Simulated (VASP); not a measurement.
Runs of VASP 6.6.1 on SnS2. Symmetry: P-3m1, No. 164, trigonal system. Conventional cell: a = 3.661 Å, b = 3.661 Å, c = 5.962 Å, α = 90.00°, β = 90.00°, γ = 120.00°. Within 3.4 Å of Sn (site symmetry -3m) lie 6 S at 2.57 Å. S (site symmetry 3m) has 3 Sn at 2.57 Å within 3.4 Å. 

```tsv
k mesh	smearing	gap on the mesh (eV)	pressure (GPa)	largest force (eV/Å)
6 × 6 × 4	gaussian 0.01 eV	1.51	3.0	0.21
2 × 2 × 2	gaussian 0.01 eV	1.51	7.6	0.23
5 × 5 × 5	gaussian 0.01 eV	1.57	3.1	0.20
6 × 6 × 4	gaussian 0.001 eV	1.51	3.0	0.21
3 × 3 × 3	gaussian 0.01 eV	(b)	(a)	0.09
```

Alike in all rows: task single point; level PBE; potentials or basis VASP PAW PBE potentials, release 64 (Sn_d, S); no spin polarisation; cell as given; cutoff (eV) 500.

Question: Estimate the missing entries.

Answer: (a) 4.1; (b) 1.76.

Caveats: some runs use coarse meshes; spin-orbit coupling is left out, which moves the levels of the heavy elements; this functional lacks dispersion, which binds layers or chains, so the pressure and a relaxed spacing across them are unreliable; the cell stands under pressure (at least some runs).

A k mesh can miss the band edges, and the runs leave out spin-orbit coupling on Sn.

Run times: 5 timed runs behind this (PBE single point; inputs of 3 atoms) took 12 to 36 s of wall time each (median 26 s), on one MPI rank of Intel Xeon Platinum 8259CL (Skylake/Cascade Lake). Launch command: `mpirun -np 1 vasp_std > vasp.out`. The hosts were shared, so the times are rough.
